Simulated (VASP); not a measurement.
ZrGa2S2:

```
Zr Ga S
1.0
     4.42830    0.00000    0.00000
     0.00000    4.42830    0.00000
     0.00000    0.00000    6.33551
Zr Ga S
1 2 2
Direct
  0.50000 0.50000 0.65544
  0.50000 0.00000 0.81255
  0.00000 0.50000 0.81255
  0.50000 0.00000 0.40350
  0.00000 0.50000 0.40350
```

The cell was generated, and may not be a known phase.

| Quantity | Value |
| --- | --- |
| Program | VASP 6.6.1 |
| Task | relaxation of cell and atoms |
| Functional | PBE |
| Potentials or basis | VASP PAW PBE potentials, release 64 (Zr_sv, Ga_d, S) |
| Cutoff | 600 eV |
| k mesh | 4 × 4 × 4 |
| Occupations | gaussian, width 0.1 eV |
| Spin | no spin polarisation |

At the start: pressure 9.3 GPa; volume 24.85 Å³/atom.

Task: Where does the relaxation end?

Result: Over 36 steps the energy falls by 930.2 meV/atom and the volume is 22.48 Å³/atom (-9.5 %); space group P4mm (No. 99, to 0.1 Å) before and after.

Step by step:
```csv
step,energy change (eV),largest force (eV/Å),pressure (GPa),volume (Å³)
1,0.0000,8.8715,9.32,124.24
2,-3.1773,2.3123,-5.04,151.71
3,-3.1885,2.0951,-5.36,153.34
4,-3.8582,0.1616,0.25,136.48
5,-3.8592,0.1374,0.55,135.86
6,-3.8826,0.1915,-0.05,136.62
7,-3.8875,0.2271,-0.41,137.15
8,-3.9039,0.2405,-0.46,135.87
9,-3.9599,0.3267,-0.60,132.01
10,-4.1436,0.5891,-0.62,124.29
11,-3.8198,1.2325,6.49,108.80
12,-4.1745,0.7473,0.17,121.68
13,-4.2734,0.6251,1.89,115.24
14,-4.2756,0.6636,1.64,115.80
15,-4.2827,0.6055,1.71,115.57
16,-4.2900,0.4249,1.82,114.93
17,-4.3003,0.3990,1.60,115.22
18,-4.3267,0.3705,0.97,116.12
19,-4.3627,0.3391,-0.20,117.90
20,-4.3749,0.2293,-2.31,121.50
21,-4.3795,0.2702,-1.63,120.29
22,-4.3985,0.2772,-1.40,119.52
23,-4.4467,0.3620,-0.52,117.19
24,-4.5475,0.6387,1.03,112.48
25,-4.4019,0.5755,6.15,102.86
26,-4.5799,0.5828,2.51,109.34
27,-4.5924,0.5095,2.37,109.21
28,-4.6045,0.3699,2.08,108.88
29,-4.6190,0.3305,1.58,109.61
30,-4.6437,0.2153,0.22,111.82
31,-4.6461,0.2476,-0.30,112.76
32,-4.6481,0.1862,-0.16,112.64
33,-4.6499,0.0995,-0.04,112.46
34,-4.6497,0.0682,0.33,112.10
35,-4.6504,0.0298,0.13,112.29
36,-4.6508,0.0238,0.06,112.40
```

Final structure:
```
Zr Ga S
1.0
     4.56352    0.00000    0.00000
     0.00000    4.56352    0.00000
     0.00000    0.00000    5.39705
Zr Ga S
1 2 2
Direct
  0.50000 0.50000 0.55099
  0.50000 0.00000 0.91600
  0.00000 0.50000 0.91600
  0.50000 0.00000 0.35228
  0.00000 0.50000 0.35228
```

Cost: a run of the PBE cell relaxation behind this (5 atoms in its input) took 19 min of wall time on one MPI rank of AMD EPYC 9R45 (Zen 5). Command: `mpirun -np 1 vasp_std > vasp.out`. The host was shared, so the time is rough.
